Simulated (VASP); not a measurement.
# TaSb (NiAs type) (P6_3/mmc) in VASP: notebook

Runs on TaSb (NiAs type). Level: PBE. Tasks: single point.

All numbers are computed with VASP 6.6.1; they aren't measurements. Logs are shortened: lines on timing, memory, paths and dates and some standing lists are left out, and cuts for length are marked.

### 1 The cell of the first run

It takes space group P6_3/mmc (No. 194, hexagonal). Conventional cell: a = 3.026 Å, b = 3.026 Å, c = 7.863 Å, α = 90.00°, β = 90.00°, γ = 120.00°. Ta (site symmetry -3m) has 6 Sb at 2.63 Å and 6 Ta at 3.03 Å within 3.5 Å. Sb (site symmetry -6m2) has 6 Ta at 2.63 Å and 6 Sb at 3.03 Å within 3.5 Å.

### 2 Single point, PBE

Input file INCAR:

```
SYSTEM = TaSb
  ALGO = Normal
  EDIFF = 1E-6
  ENCUT = 520
  GGA = PE
  ISIF = 2
  ISMEAR = -1
  LASPH = .True.
  LCHARG = .False.
  LREAL = .False.
  LWAVE = .False.
  NBANDS = 24
  NELM = 80
  PREC = Accurate
  SIGMA = 0.05
```

Input file KPOINTS:

```
k-points
0
Gamma
  10 10 6
  0 0 0
```

Input file POSCAR:

```
TaSb
1.0
    3.0257258817      0.0000000000      0.0000000000
   -1.5128629408      2.6203554784      0.0000000000
    0.0000000000      0.0000000000      7.8633596957
Ta Sb
2 2
Direct
    0.0000000000      0.0000000000      0.0000000000
    0.0000000000      0.0000000000      0.5000000000
    0.3333333333      0.6666666667      0.2500000000
    0.6666666667      0.3333333333      0.7500000000
```

Potentials or basis: VASP PAW PBE potentials, release 64 (Ta_pv, Sb).

Started as:

```bash
$ cat potpaw_PBE.64/Ta_pv/POTCAR potpaw_PBE.64/Sb/POTCAR > POTCAR
$ mpirun -np 1 vasp_std > vasp.out
```

OUTCAR:

```text
SYSTEM = TaSb
   EDIFF = 1E-6
   ENCUT = 520
   GGA = PE
   ISIF = 2
   ISMEAR = -1
   LASPH = .True.
   LREAL = .False.
   NELM = 80
   PREC = Accurate

 ion  position               nearest neighbor table
   1  0.000  0.000  0.000-   3 2.63   4 2.63   3 2.63   4 2.63   4 2.63   3 2.63
   2  0.000  0.000  0.500-   3 2.63   4 2.63   3 2.63   4 2.63   4 2.63   3 2.63
   3  0.333  0.667  0.250-   1 2.63   2 2.63   1 2.63   2 2.63   1 2.63   2 2.63
   4  0.667  0.333  0.750-   1 2.63   2 2.63   1 2.63   2 2.63   1 2.63   2 2.63

  LATTYP: Found a hexagonal cell.
 ALAT       =     3.0257258817
 C/A-ratio  =     2.5988341321

  Lattice vectors:

 A1 = (   3.0257258817,   0.0000000000,   0.0000000000)
 A2 = (  -1.5128629408,   2.6203554784,   0.0000000000)
 A3 = (   0.0000000000,   0.0000000000,   7.8633596957)

Analysis of symmetry for initial positions (statically):
=====================================================================
 Subroutine PRICEL returns:
 Original cell was already a primitive cell.

 Routine SETGRP: Setting up the symmetry group for a
 hexagonal supercell.

 Subroutine GETGRP returns: Found 24 space group operations
 (whereof 12 operations were pure point group operations)
 out of a pool of 24 trial point group operations.

The static configuration has the point symmetry D_3d.
 The point group associated with its full space group is D_6h.

Analysis of symmetry for dynamics (positions and initial velocities):
=====================================================================
 Subroutine PRICEL returns:
 Original cell was already a primitive cell.

 Routine SETGRP: Setting up the symmetry group for a
 hexagonal supercell.

 Subroutine GETGRP returns: Found 24 space group operations
 (whereof 12 operations were pure point group operations)
 out of a pool of 24 trial point group operations.

The dynamic configuration has the point symmetry D_3d.
 The point group associated with its full space group is D_6h.

 Subroutine INISYM returns: Found 24 space group operations
 (whereof 12 operations are pure point group operations),
 and found     1 'primitive' translations

----------------------------------------------------------------------------------------

                                     Primitive cell

  volume of cell :      62.3445

  direct lattice vectors                    reciprocal lattice vectors
     3.025725882  0.000000000  0.000000000     0.330499206  0.190813805  0.000000000
    -1.512862941  2.620355478  0.000000000     0.000000000  0.381627611  0.000000000
     0.000000000  0.000000000  7.863359696     0.000000000  0.000000000  0.127172104

  length of vectors
     3.025725882  3.025725882  7.863359696     0.381627611  0.381627611  0.127172104

  position of ions in fractional coordinates (direct lattice)
     0.000000000  0.000000000  0.000000000
     0.000000000  0.000000000  0.500000000
     0.333333333  0.666666667  0.250000000
     0.666666667  0.333333333  0.750000000

  ion indices of the primitive-cell ions
   primitive index   ion index
                 1           1
                 2           2
                 3           3
                 4           4

----------------------------------------------------------------------------------------

 KPOINTS: k-points

Automatic generation of k-mesh.
 Grid dimensions read from file:
 generate k-points for:   10   10    6

 Generating k-lattice:

  Cartesian coordinates                     Fractional coordinates (reciprocal lattice)
     0.033049921  0.019081381  0.000000000     0.100000000  0.000000000  0.000000000
     0.000000000  0.038162761  0.000000000     0.000000000  0.100000000  0.000000000
     0.000000000  0.000000000  0.021195351     0.000000000  0.000000000  0.166666667

  Length of vectors
     0.038162761  0.038162761  0.021195351

  Shift w.r.t. Gamma in fractional coordinates (k-lattice)
     0.000000000  0.000000000  0.000000000

 Subroutine IBZKPT returns following result:
 ===========================================

 Found     56 irreducible k-points:

 Following reciprocal coordinates:
            Coordinates               Weight
  0.000000  0.000000  0.000000      1.000000
  0.100000 -0.000000  0.000000      6.000000
  0.200000 -0.000000  0.000000      6.000000
  0.300000 -0.000000  0.000000      6.000000
  0.400000 -0.000000  0.000000      6.000000
  0.500000  0.000000  0.000000      3.000000
[... 16 lines left out ...]
  0.300000  0.100000  0.166667     24.000000
  0.400000  0.100000  0.166667     24.000000
 [... further k-points ...]
   k-points           NKPTS =     56   k-points in BZ     NKDIM =     56   number of bands    NBANDS=     24
   number of dos      NEDOS =    301   number of ions     NIONS =      4
   total plane-waves  NPLWV =  34560
   dimension x,y,z NGX =    24 NGY =   24 NGZ =   60
   dimension x,y,z NGXF=    48 NGYF=   48 NGZF=  120
   ions per type =               2   2
   NGX,Y,Z   is equivalent  to a cutoff of  13.19, 13.19, 12.69 a.u.
   NGXF,Y,Z  is equivalent  to a cutoff of  26.37, 26.37, 25.37 a.u.
 SYSTEM =  TaSb
   PREC   = accura    normal or accurate (medium, high low for compatibility)
   ISTART =      0    job   : 0-new  1-cont  2-samecut
   ICHARG =      2    charge: 1-file 2-atom 10-const
   ISPIN  =      1    spin polarized calculation?
   LNONCOLLINEAR =      F non collinear calculations
   LSORBIT =      F    spin-orbit coupling
   LASPH  =      T    aspherical Exc in radial PAW
   ENCUT  =  520.0 eV  38.22 Ry    6.18 a.u.   5.63  5.63 14.62*2*pi/ulx,y,z
   NELM   =     80;   NELMIN=  2; NELMDL= -5     # of ELM steps
   EDIFF  = 0.1E-05   stopping-criterion for ELM
   LREAL  =      F    real-space projection
   EDIFFG = 0.1E-04   stopping-criterion for IOM
   NSW    =      0    number of steps for IOM
   IBRION =     -1    ionic relax: 0-MD 1-quasi-New 2-CG
   NFREE  =      0    steps in history (QN), initial steepest desc. (CG)
   ISIF   =      2    stress and relaxation
   ISYM   =      2    0-nonsym 1-usesym 2-fastsym
   POTIM  = 0.5000    time-step for ionic-motion
   TEBEG  =    0.0;   TEEND  =   0.0 temperature during run
   PSTRESS=    0.0 pullay stress
   NELECT =      32.0000    total number of electrons
   NUPDOWN=      -1.0000    fix difference up-down
   EMIN   =  10.00;   EMAX   =-10.00  energy-range for DOS
   EFERMI =   0.00;   METHOD = LEGACY
   ISMEAR =    -1;   SIGMA  =   0.05  broadening in eV -4-tet -1-fermi 0-gaus
   EFERMI_NEDOS =   21; number of points for ismear=-14 and -15
   IALGO  =     38    algorithm
   IMIX   =      4    mixing-type and parameters
     AMIX     =   0.40;   BMIX     =  1.00
     AMIX_MAG =   1.60;   BMIX_MAG =  1.00
  volume/ion in A,a.u.               =      15.59       105.18
  Fermi-wavevector in a.u.,A,eV,Ry     =   1.310767  2.476991 23.376309  1.718110
  Thomas-Fermi vector in A             =   2.441275
   LORBIT       =      0    0 simple, 1 ext, 2 COOP (PROOUT), +10 PAW based schemes
   GGA     = PE    functional components
   LHFCALC =     F    Hartree Fock is set to
   AEXX    =    0.0000 exact exchange contribution
   IVDW    =     0    specifies the selected vdW correction
   LEPSILON=     F    determine dielectric tensor
   LRPA    =     F    only Hartree local field effects (RPA)
 non-spin polarized calculation
  energy-cutoff  :      520.00
  volume of cell :       62.34
 maximum number of plane-waves:      1709
 NGX is ok and might be reduce to    24

 number of electron      31.9999999 magnetization

 Free energy of the ion-electron system (eV)
  ---------------------------------------------------
  ext. energy  EPLUGINS =         0.00000000
  ---------------------------------------------------
  free energy    TOTEN  =       -27.66058405 eV

  energy without entropy =      -27.64370847  energy(sigma->0) =      -27.65214626

 E-fermi :  12.5313     XC(G=0): -13.0543

 val. band max:       12.5079445613   @ k =   0.2000  -0.0000   0.3333
 cond. band min:      12.5343743796   @ k =   0.1000  -0.0000   0.1667
 fundamental gap:      0.0264298183
 Fermi energy:        12.5312633218

 k-point     1 :       0.0000    0.0000    0.0000
  band No.  band energies     occupation
      1     -22.2636      2.00000
      2     -22.1685      2.00000
      3     -21.3905      2.00000
      4     -21.3905      2.00000
      5     -21.3854      2.00000
      6     -21.3854      2.00000
[... 16 lines left out ...]
     23      18.8566      0.00000
     24      20.3154      0.00000

 k-point     2 :       0.1000   -0.0000    0.0000
  band No.  band energies     occupation
      1     -22.2465      2.00000
      2     -22.1534      2.00000
      3     -21.4687      2.00000
      4     -21.4627      2.00000
      5     -21.4083      2.00000
      6     -21.4021      2.00000
[... 16 lines left out ...]
     23      18.5310      0.00000
     24      20.1992      0.00000

 k-point     3 :       0.2000   -0.0000    0.0000
  band No.  band energies     occupation
      1     -22.2017      2.00000
      2     -22.1137      2.00000
      3     -21.6686      2.00000
      4     -21.6601      2.00000
      5     -21.4545      2.00000
      6     -21.4455      2.00000
[... 16 lines left out ...]
     23      17.6787      0.00000
     24      19.4571      0.00000

 k-point     4 :       0.3000   -0.0000    0.0000
  band No.  band energies     occupation
      1     -22.1459      2.00000
      2     -22.0649      2.00000
      3     -21.9066      2.00000
      4     -21.8951      2.00000
      5     -21.5111      2.00000
      6     -21.4985      2.00000
[... 16 lines left out ...]
     23      17.0027      0.00000
     24      19.0461      0.00000

 k-point     5 :       0.4000   -0.0000    0.0000
  band No.  band energies     occupation
      1     -22.1034      2.00000
      2     -22.0894      2.00000
      3     -22.0833      2.00000
      4     -22.0208      2.00000
      5     -21.5564      2.00000
      6     -21.5410      2.00000
[... 451 lines left out ...]
 k-point    22 :       0.2000    0.1000    0.1667
  band No.  band energies     occupation
      1     -22.1597      2.00000
      2     -22.0872      2.00000
      3     -21.8062      2.00000
      4     -21.7973      2.00000
      5     -21.5106      2.00000
      6     -21.5007      2.00000
[... 16 lines left out ...]
     23      17.4417      0.00000
     24      19.1147      0.00000

 k-point    23 :       0.3000    0.1000    0.1667
  band No.  band energies     occupation
      1     -22.1095      2.00000
      2     -22.0439      2.00000
      3     -22.0032      2.00000
      4     -21.9908      2.00000
      5     -21.5756      2.00000
      6     -21.5631      2.00000
[... 16 lines left out ...]
     23      17.1991      0.00000
     24      18.6340      0.00000

 k-point    24 :       0.4000    0.1000    0.1667
  band No.  band energies     occupation
      1     -22.1230      2.00000
      2     -22.1120      2.00000
      3     -22.0771      2.00000
      4     -22.0123      2.00000
      5     -21.6155      2.00000
      6     -21.6014      2.00000
[... 16 lines left out ...]
     23      18.3067      0.00000
     24      18.4889      0.00000

 [... further k-points ...]
[... 5 lines left out ...]
  --------------------------------------------------------------------------------------
  -------------------------------------------------------------------------------------
  Total       27.7985257     27.7985257     27.8063505      0.0000000     -0.0000000      0.0000000
  in kB      714.3884302    714.3884302    714.5895179      0.0000000     -0.0000000      0.0000000
  external PRESSURE =     714.4554594 kB  Pullay stress =       0.0000000 kB

 VOLUME and BASIS-vectors are now :
 -----------------------------------------------------------------------------
  energy-cutoff  :      520.00
  volume of cell :       62.34
      direct lattice vectors                 reciprocal lattice vectors
     3.025725882  0.000000000  0.000000000     0.330499206  0.190813805  0.000000000
    -1.512862941  2.620355478  0.000000000     0.000000000  0.381627611  0.000000000
     0.000000000  0.000000000  7.863359696     0.000000000  0.000000000  0.127172104

 POSITION                                       TOTAL-FORCE (eV/Angst)
 -----------------------------------------------------------------------------------
      0.00000      0.00000      0.00000        -0.000000      0.000000      0.000000
      0.00000      0.00000      3.93168         0.000000      0.000000      0.000000
     -0.00000      1.74690      1.96584         0.000000      0.000000      0.000000
      1.51286      0.87345      5.89752        -0.000000     -0.000000     -0.000000
 -----------------------------------------------------------------------------------
    total drift:                               -0.000000      0.000000      0.000000

  FREE ENERGIE OF THE ION-ELECTRON SYSTEM (eV)
  ---------------------------------------------------
  free  energy   TOTEN  =       -27.6605840469 eV

  energy  without entropy=      -27.6437084723  energy(sigma->0) =      -27.65214626
```

Run time: 63 s. Hardware: 1 thread of Intel Xeon Platinum 8375C at 2.90GHz (Ice Lake), shared host; peak memory 0.22 GiB.

Results:

```yaml
Free_energy: -27.6606 eV
Pressure: 71.4 GPa
Band_gap_on_the_k_mesh: zero (bands 16 and 17 overlap by 0.61 eV)
```

Caveat: the cell stands under pressure; spin-orbit coupling is left out, which moves the levels of the heavy elements.

### 3 Single point, PBE

Input file INCAR:

```
PREC = Accurate
ENCUT = 520
EDIFF = 1E-6
ISMEAR = -1
SIGMA = 0.05
LREAL = F
LASPH = T
NELM = 100
ALGO = Normal
ISIF = 2
LWAVE = F
LCHARG = F
GGA = PE
NBANDS = 24
```

Input file KPOINTS:

```
regular mesh
0
Gamma
  10 10 6
```

POSCAR is that of step 2.

Potentials or basis: VASP PAW PBE potentials, release 64 (Ta_pv, Sb).

Started as:

```bash
$ cat potpaw_PBE.64/Ta_pv/POTCAR potpaw_PBE.64/Sb/POTCAR > POTCAR
$ mpirun -np 1 vasp_std > vasp.out
```

It took 54 s on 1 thread of Intel Xeon (Emerald Rapids), shared host; peak memory 0.23 GiB.

Results (log left out):

- Free energy: -27.6606 eV
- Pressure: 71.4 GPa
- Band gap on the k mesh: zero (bands 16 and 17 overlap by 0.61 eV)

Levels at points of the mesh, in eV from the Fermi level:
```csv
k point,band 13,band 14,band 15,band 16,band 17,band 18,band 19,band 20
"(0.00, 0.00, 0.00)",-1.20,-1.20,-0.20,-0.20,1.09,1.09,1.82,1.82
"(0.50, 0.00, 0.00)",-3.64,-2.69,-2.34,0.04,0.92,1.31,4.39,4.42
"(0.00, 0.00, 0.50)",-0.73,-0.73,-0.73,-0.73,1.34,1.34,1.34,1.34
"(0.50, 0.00, 0.50)",-3.14,-3.14,-1.44,-1.44,1.44,1.44,4.83,4.83
```

Caveat: the cell stands under pressure; spin-orbit coupling is left out, which moves the levels of the heavy elements.

The gap in the log of VASP goes by the Fermi energy; the results here count the filled bands.